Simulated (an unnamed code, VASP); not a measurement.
One calculation of SnSeO, two programs

```
CELL_PARAMETERS angstrom
3.51689 -0.04396 0.00000
-1.79652 3.06770 0.00000
0.00000 0.00000 29.29934
ATOMIC_POSITIONS crystal
Sn 0.99635 0.00047 0.31581
O 0.33615 0.66584 0.34624
Se 0.66750 0.33369 0.25948
```

Change from the starting cell: shear_xy strain -2.5%.

Alike in both runs: task single point; functional HSE06; k mesh 6 × 6 × 1; occupations fermi-dirac, width 0.02 eV; no spin polarisation.

|  | VASP | unnamed code |
| --- | --- | --- |
| version | VASP 6.6.1 | unnamed code |
| potentials or method | VASP PAW PBE potentials, release 64 (Sn_d, O, Se) | plane waves, PAW |
| plane-wave cutoff (eV) | 520 | 420 |
| valence electrons in the cell | 26 | 36 |

The unnamed code gave:

| Property | Result |
| --- | --- |
| rms of the force components (eV/Å) | 0.076 |

Which values does VASP return?

rms of the force components (eV/Å): 0.084.

Atom by atom the forces differ by 0.024 eV/Å (rms over components). VASP's potentials hold 26 valence electrons a cell and the unnamed code's 36, so a difference there can come from the potentials and not from the codes. The unnamed code's warnings: stress exchange threshold loose, stress scf threshold loose.
